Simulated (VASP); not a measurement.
Input of a VASP 6.6.1 run:

File INCAR:

```
PREC     = Accurate       # precision mode
ENCUT    = 500            # plane-wave cutoff, eV
EDIFF    = 1E-6           # SCF threshold, eV
ISMEAR   = -1             # smearing method
SIGMA    = 0.01           # smearing width, eV
LREAL    = False          # projectors in reciprocal space
LASPH    = True           # aspherical terms in the spheres
NELM     = 120            # most SCF steps
ALGO     = Normal         # electronic algorithm
ISIF     = 2              # what is computed and relaxed
LWAVE    = False          # write WAVECAR
LCHARG   = False          # write CHGCAR
GGA      = PE             # functional
NBANDS   = 16             # bands
GGA_COMPAT= False
```

File KPOINTS:

```
Automatic mesh
0
Gamma
  8 8 8
```

POSCAR

```
InP
1.0
    0.0000000000      2.9541317352      2.9541317352
    2.9541317352      0.0000000000      2.9541317352
    2.9541317352      2.9541317352      0.0000000000
In P
1 1
Direct
    0.0000000000      0.0000000000      0.0000000000
    0.7499999999      0.7499999999      0.7499999999
```

Potentials or basis: VASP PAW PBE potentials, release 64 (In_d, P).

Command:

```bash
$ cat potpaw_PBE.64/In_d/POTCAR potpaw_PBE.64/P/POTCAR > POTCAR
$ mpirun -np 1 vasp_std > vasp.out
```

(1) Estimate the pressure.

(2) What does it give for the band gap on the k mesh?

Answers

(1) 1.6 GPa.

(2) 0.58 eV.

Caveat: semilocal functionals underestimate gaps, and a narrow one can read as zero; spin-orbit coupling is left out, which moves the levels of the heavy elements.

The PBE single point behind this (2 atoms in its input) took 12 s on one MPI rank of Intel Xeon 8481C. The host was shared, so the time is rough.
